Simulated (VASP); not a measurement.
# Br (I4/mmm) in VASP: settings compared

Aim: see how the results for Br move with the level of theory and the settings. Levels: revpbe exchange, lda correlation, r2SCAN. Tasks: single point.

Everything below comes from runs of VASP 6.6.1. Logs are shortened: lines on timing, memory, paths and dates and some standing lists are left out, and cuts for length are marked.

## Step 1: The cell of the first run

It takes space group I4/mmm (No. 139, tetragonal). The conventional cell has a = 2.847 Å, b = 2.847 Å, c = 7.155 Å, α = 90.00°, β = 90.00°, γ = 90.00°. Br (site symmetry 4/mmm) has 4 Br at 2.85 Å within 3.8 Å.

## Step 2: Single point, revpbe exchange, lda correlation, non-collinear spin, typed start (29.00 Å³/atom)

The input, INCAR:

```
PREC = Accurate
ENCUT = 500
EDIFF = 1E-6
ISMEAR = 0
SIGMA = 0.025
LREAL = F
LASPH = T
NELM = 200
ALGO = Normal
ISIF = 2
LWAVE = F
LCHARG = T
LNONCOLLINEAR = T
MAGMOM = 0 0 0.5
LORBIT = 11
GGA = LIBXC
LIBXC1 = GGA_X_PBE_R
LIBXC2 = LDA_C_PW
LVHAR = T
NBANDS = 18
GGA_COMPAT = F
```

The input, KPOINTS:

```
Automatic mesh
0
Gamma
  10 10 10
```

The input, POSCAR:

```
Br
1.0
   -1.4234917050      1.4234917050      3.5775173700
    1.4234917050     -1.4234917050      3.5775173700
    1.4234917050      1.4234917050     -3.5775173700
Br
1
Direct
    0.0000000000      0.0000000000      0.0000000000
```

Potentials or basis: VASP PAW PBE potentials, release 64 (Br).

Started as:

```console
> cat potpaw_PBE.64/Br/POTCAR > POTCAR
> mpirun -np 1 vasp_ncl > vasp.out
```

OUTCAR:

```text
PREC = Accurate
   ENCUT = 500
   EDIFF = 1E-6
   ISMEAR = 0
   LREAL = F
   LASPH = T
   NELM = 200
   ISIF = 2
   LNONCOLLINEAR = T
   LORBIT = 11
   GGA = LIBXC

 ion  position               nearest neighbor table
   1  0.000  0.000  0.000-

  LATTYP: Found a body centered tetragonal cell.
 ALAT       =     2.8469834100
 C/A-ratio  =     2.5131986069

  Lattice vectors:

 A1 = (  -1.4234917050,   1.4234917050,   3.5775173700)
 A2 = (   1.4234917050,  -1.4234917050,   3.5775173700)
 A3 = (   1.4234917050,   1.4234917050,  -3.5775173700)

Analysis of symmetry for initial positions (statically):
=====================================================================
 Subroutine PRICEL returns:
 Original cell was already a primitive cell.

 Routine SETGRP: Setting up the symmetry group for a
 body centered tetragonal supercell.

 Subroutine GETGRP returns: Found 16 space group operations
 (whereof 16 operations were pure point group operations)
 out of a pool of 16 trial point group operations.

The static configuration has the point symmetry D_4h.

Analysis of symmetry for dynamics (positions and initial velocities):
=====================================================================
 Subroutine PRICEL returns:
 Original cell was already a primitive cell.

 Routine SETGRP: Setting up the symmetry group for a
 body centered tetragonal supercell.

 Subroutine GETGRP returns: Found 16 space group operations
 (whereof 16 operations were pure point group operations)
 out of a pool of 16 trial point group operations.

The dynamic configuration has the point symmetry D_4h.

Analysis of structural, dynamic, and magnetic symmetry:
=====================================================================
 Subroutine PRICEL returns:
 Original cell was already a primitive cell.

 Routine SETGRP: Setting up the symmetry group for a
 body centered tetragonal supercell.

 Subroutine GETGRP returns: Found  8 space group operations
 (whereof  8 operations were pure point group operations)
 out of a pool of 16 trial point group operations.

The overall configuration has the point symmetry C_4h.

 Subroutine INISYM returns: Found  8 space group operations
 (whereof  8 operations are pure point group operations),
 and found     1 'primitive' translations

----------------------------------------------------------------------------------------

                                     Primitive cell

  volume of cell :      28.9969

  direct lattice vectors                    reciprocal lattice vectors
    -1.423491705  1.423491705  3.577517370     0.000000000  0.351248973  0.139761725
     1.423491705 -1.423491705  3.577517370     0.351248973  0.000000000  0.139761725
     1.423491705  1.423491705 -3.577517370     0.351248973  0.351248973  0.000000000

  length of vectors
     4.105032010  4.105032010  4.105032010     0.378033307  0.378033307  0.496741062

  position of ions in fractional coordinates (direct lattice)
     0.000000000  0.000000000  0.000000000

  ion indices of the primitive-cell ions
   primitive index   ion index
                 1           1

----------------------------------------------------------------------------------------

 KPOINTS: Automatic mesh

Automatic generation of k-mesh.
 Grid dimensions read from file:
 generate k-points for:   10   10   10

 Generating k-lattice:

  Cartesian coordinates                     Fractional coordinates (reciprocal lattice)
     0.000000000  0.035124897  0.013976173     0.100000000  0.000000000 -0.000000000
     0.035124897  0.000000000  0.013976173     0.000000000  0.100000000 -0.000000000
     0.035124897  0.035124897  0.000000000     0.000000000  0.000000000  0.100000000

  Length of vectors
     0.037803331  0.037803331  0.049674106

  Shift w.r.t. Gamma in fractional coordinates (k-lattice)
     0.000000000  0.000000000  0.000000000

 Subroutine IBZKPT returns following result:
 ===========================================

 Found    144 irreducible k-points:

 Following reciprocal coordinates:
            Coordinates               Weight
  0.000000  0.000000  0.000000      1.000000
  0.100000 -0.000000  0.000000      8.000000
  0.200000 -0.000000  0.000000      8.000000
  0.300000  0.000000  0.000000      8.000000
  0.400000 -0.000000  0.000000      8.000000
  0.500000  0.000000 -0.000000      4.000000
[... 16 lines left out ...]
  0.200000  0.200000  0.000000      8.000000
  0.300000  0.200000 -0.000000      8.000000
 [... further k-points ...]
   k-points           NKPTS =    144   k-points in BZ     NKDIM =    144   number of bands    NBANDS=     18
   number of dos      NEDOS =    301   number of ions     NIONS =      1
   total plane-waves  NPLWV =  27000
   dimension x,y,z NGX =    30 NGY =   30 NGZ =   30
   dimension x,y,z NGXF=    60 NGYF=   60 NGZF=   60
   ions per type =               1
   NGX,Y,Z   is equivalent  to a cutoff of  12.15, 12.15, 12.15 a.u.
   NGXF,Y,Z  is equivalent  to a cutoff of  24.30, 24.30, 24.30 a.u.
 SYSTEM =  unknown system
   PREC   = accura    normal or accurate (medium, high low for compatibility)
   ISTART =      0    job   : 0-new  1-cont  2-samecut
   ICHARG =      2    charge: 1-file 2-atom 10-const
   ISPIN  =      1    spin polarized calculation?
   LNONCOLLINEAR =      T non collinear calculations
   LSORBIT =      F    spin-orbit coupling
   LASPH  =      T    aspherical Exc in radial PAW
   ENCUT  =  500.0 eV  36.75 Ry    6.06 a.u.   7.48  7.48  7.48*2*pi/ulx,y,z
   NELM   =    200;   NELMIN=  2; NELMDL= -5     # of ELM steps
   EDIFF  = 0.1E-05   stopping-criterion for ELM
   LREAL  =      F    real-space projection
   EDIFFG = 0.1E-04   stopping-criterion for IOM
   NSW    =      0    number of steps for IOM
   IBRION =     -1    ionic relax: 0-MD 1-quasi-New 2-CG
   NFREE  =      0    steps in history (QN), initial steepest desc. (CG)
   ISIF   =      2    stress and relaxation
   ISYM   =      2    0-nonsym 1-usesym 2-fastsym
   POTIM  = 0.5000    time-step for ionic-motion
   TEBEG  =    0.0;   TEEND  =   0.0 temperature during run
   PSTRESS=    0.0 pullay stress
   NELECT =       7.0000    total number of electrons
   NUPDOWN=      -1.0000    fix difference up-down
   EMIN   =  10.00;   EMAX   =-10.00  energy-range for DOS
   EFERMI =   0.00;   METHOD = LEGACY
   ISMEAR =     0;   SIGMA  =   0.03  broadening in eV -4-tet -1-fermi 0-gaus
   EFERMI_NEDOS =   21; number of points for ismear=-14 and -15
   IALGO  =     38    algorithm
   IMIX   =      4    mixing-type and parameters
     AMIX     =   0.40;   BMIX     =  1.00
     AMIX_MAG =   1.60;   BMIX_MAG =  1.00
  volume/ion in A,a.u.               =      29.00       195.68
  Fermi-wavevector in a.u.,A,eV,Ry     =   1.019351  1.926294 14.137486  1.039076
  Thomas-Fermi vector in A             =   2.152860
   LORBIT       =     11    0 simple, 1 ext, 2 COOP (PROOUT), +10 PAW based schemes
   GGA     = LIBXC    functional components
   LHFCALC =     F    Hartree Fock is set to
   AEXX    =    0.0000 exact exchange contribution
   IVDW    =     0    specifies the selected vdW correction
   LEPSILON=     F    determine dielectric tensor
   LRPA    =     F    only Hartree local field effects (RPA)
 Gauss-broadening in eV      SIGMA  =   0.03
  energy-cutoff  :      500.00
  volume of cell :       29.00
 maximum number of plane-waves:      1538
 NGX is ok and might be reduce to    30

 number of electron       6.9999999 magnetization       0.0000000     -0.0000000     -0.0032898

 number of electron       6.9999999 magnetization       0.0000000      0.0000000      0.0009680

 number of electron       6.9999999 magnetization       0.0000000     -0.0000000      0.0003849

 Free energy of the ion-electron system (eV)
  ---------------------------------------------------
  ext. energy  EPLUGINS =         0.00000000
  ---------------------------------------------------
  free energy    TOTEN  =        -0.68767332 eV

  energy without entropy =       -0.68734775  energy(sigma->0) =       -0.68751054

 E-fermi :   1.4410     XC(G=0):  -8.2610

 val. band max:        1.4238188886   @ k =  -0.2000  -0.2000   0.1000
 cond. band min:       1.4458843416   @ k =   0.1000   0.1000   0.0000
 fundamental gap:      0.0220654530
 Fermi energy:         1.4410280919

 k-point     1 :       0.0000    0.0000    0.0000
  band No.  band energies     occupation
      1     -14.8460      1.00000
      2     -14.8457      1.00000
      3      -0.9013      1.00000
      4      -0.9010      1.00000
      5       2.3134      0.00000
      6       2.3134      0.00000
[... 10 lines left out ...]
     17      17.4388      0.00000
     18      17.4388      0.00000

 k-point     2 :       0.1000   -0.0000    0.0000
  band No.  band energies     occupation
      1     -14.7255      1.00000
      2     -14.7251      1.00000
      3      -0.8853      1.00000
      4      -0.8850      1.00000
      5       1.3754      0.99990
      6       1.3759      0.99989
[... 10 lines left out ...]
     17      17.6314      0.00000
     18      17.6315      0.00000

 k-point     3 :       0.2000   -0.0000    0.0000
  band No.  band energies     occupation
      1     -14.3857      1.00000
      2     -14.3853      1.00000
      3      -0.8845      1.00000
      4      -0.8842      1.00000
      5      -0.4541      1.00000
      6      -0.4537      1.00000
[... 412 lines left out ...]
 k-point    23 :       0.2000    0.2000    0.0000
  band No.  band energies     occupation
      1     -13.9034      1.00000
      2     -13.9030      1.00000
      3      -1.0269      1.00000
      4      -1.0266      1.00000
      5      -0.1868      1.00000
      6      -0.1864      1.00000
[... 10 lines left out ...]
     17      16.0839      0.00000
     18      16.0843      0.00000

 k-point    24 :       0.3000    0.2000   -0.0000
  band No.  band energies     occupation
      1     -13.4274      1.00000
      2     -13.4270      1.00000
      3      -2.0804      1.00000
      4      -2.0800      1.00000
      5      -0.7235      1.00000
      6      -0.7232      1.00000
[... 10 lines left out ...]
     17      16.9912      0.00000
     18      16.9916      0.00000

 [... further k-points ...]
[... 5 lines left out ...]
  --------------------------------------------------------------------------------------
  -------------------------------------------------------------------------------------
  Total        1.5780620      1.5780620      0.9318124     -0.0000000     -0.0000000      0.0000000
  in kB       87.1932794     87.1932794     51.4857981     -0.0000000     -0.0000000      0.0000000
  external PRESSURE =      75.2907856 kB  Pullay stress =       0.0000000 kB

 VOLUME and BASIS-vectors are now :
 -----------------------------------------------------------------------------
  energy-cutoff  :      500.00
  volume of cell :       29.00
      direct lattice vectors                 reciprocal lattice vectors
    -1.423491705  1.423491705  3.577517370     0.000000000  0.351248973  0.139761725
     1.423491705 -1.423491705  3.577517370     0.351248973  0.000000000  0.139761725
     1.423491705  1.423491705 -3.577517370     0.351248973  0.351248973  0.000000000

 POSITION                                       TOTAL-FORCE (eV/Angst)
 -----------------------------------------------------------------------------------
      0.00000      0.00000      0.00000         0.000000      0.000000      0.000000
 -----------------------------------------------------------------------------------
    total drift:                                0.000000     -0.000000      0.000000

  FREE ENERGIE OF THE ION-ELECTRON SYSTEM (eV)
  ---------------------------------------------------
  free  energy   TOTEN  =        -0.6876733201 eV

  energy  without entropy=       -0.6873477505  energy(sigma->0) =       -0.68751054

 total charge

# of ion       s       p       d       tot
------------------------------------------
    1        1.684   3.082   0.029   4.795

 magnetization (x)

# of ion       s       p       d       tot
------------------------------------------
    1        0.000   0.000   0.000   0.000

 magnetization (y)

# of ion       s       p       d       tot
------------------------------------------
    1        0.000  -0.000  -0.000  -0.000

 magnetization (z)

# of ion       s       p       d       tot
------------------------------------------
    1        0.000   0.000   0.000   0.000
```

It took 2.8 min on 1 thread of Intel Xeon Platinum 8488C (Sapphire Rapids), shared host; peak memory 0.33 GiB.

What came out:

- Free energy: -0.6877 eV
- Pressure: 7.5 GPa
- Band gap on the k mesh: zero (bands 7 and 8 overlap by 4.02 eV)
- Net moment: 0.00 μB per cell
- Valence electrons inside the program's atomic spheres: Br 4.79

Stress tensor (GPa, compression positive):
```
8.72 0.00 0.00
0.00 8.72 0.00
0.00 0.00 5.15
```

Moments on the atoms (μB; x, y, z):
```
Br  0.00 0.00 0.00
```

Caveat: the cell stands under pressure; the PAW data sets were made with another functional, which shifts forces and pressure a little.

(Part 1 of 2 ends here.)

The gap in the log of VASP goes by the Fermi energy; the results here count the filled bands.